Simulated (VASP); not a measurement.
A run of VASP 6.6.1:

The input INCAR:

```
ALGO = Normal ; EDIFF = 1E-6
ENCUT = 400 ; GGA = PE
GGA_COMPAT = F ; ISIF = 2
ISMEAR = -1 ; LASPH = T
LCHARG = F ; LREAL = F
LWAVE = F ; NBANDS = 78
NELM = 120 ; PREC = Accurate
SIGMA = 0.02
```

Contents of KPOINTS:

```
Automatic mesh
0
Gamma
  2 2 2
  0.5 0.5 0.5
```

The input POSCAR:

```
CaS
1.0
    0.0000000000      5.6860000000     -5.6860000000
    5.6860000000      5.6860000000      0.0000000000
    5.6860000000      0.0000000000     -5.6860000000
Ca S
8 8
Direct
    0.5143861238     -0.0038827823      0.4915728983
    0.4892704889      0.5034665846      0.5033165670
    0.0128468167     -0.0121871263      0.5012864931
   -0.0093350334      0.5099521632      0.5002973971
    0.5040546957      0.0012409427     -0.0090627858
    0.5084063489      0.5019413472     -0.0111866866
   -0.0086570524      0.0080328878      0.0068869152
    0.0061817622      0.4897923848     -0.0056840485
    0.2400154766      0.7527722476      0.2521343651
    0.2482654766      0.2465292824      0.2564914703
    0.7523503342      0.7471661977      0.2536535350
    0.7447719838      0.2605924200      0.2681982941
    0.2574215617      0.7435272599      0.7520165318
    0.2517023391      0.2456522160      0.7386196799
    0.7438993141      0.7463857721      0.7565641048
    0.7401290890      0.2594293000      0.7505406261
```

Potentials or basis: VASP PAW PBE potentials, release 64 (Ca_sv, S).

Run with:

```bash
$ cat potpaw_PBE.64/Ca_sv/POTCAR potpaw_PBE.64/S/POTCAR > POTCAR
$ mpirun -np 1 vasp_std > vasp.out
```

Hardware: 1 thread of Intel(R) Xeon(R) Platinum 8259CL CPU @ 2.50GHz (Skylake/Cascade Lake) (shared host).

Question: Estimate the wall time of this run.

Answer: It took 9.9 min on 1 thread of Intel(R) Xeon(R) Platinum 8259CL CPU @ 2.50GHz (Skylake/Cascade Lake) (shared host), peak memory 0.48 GiB. Counts: scf iterations 15, k points 16.
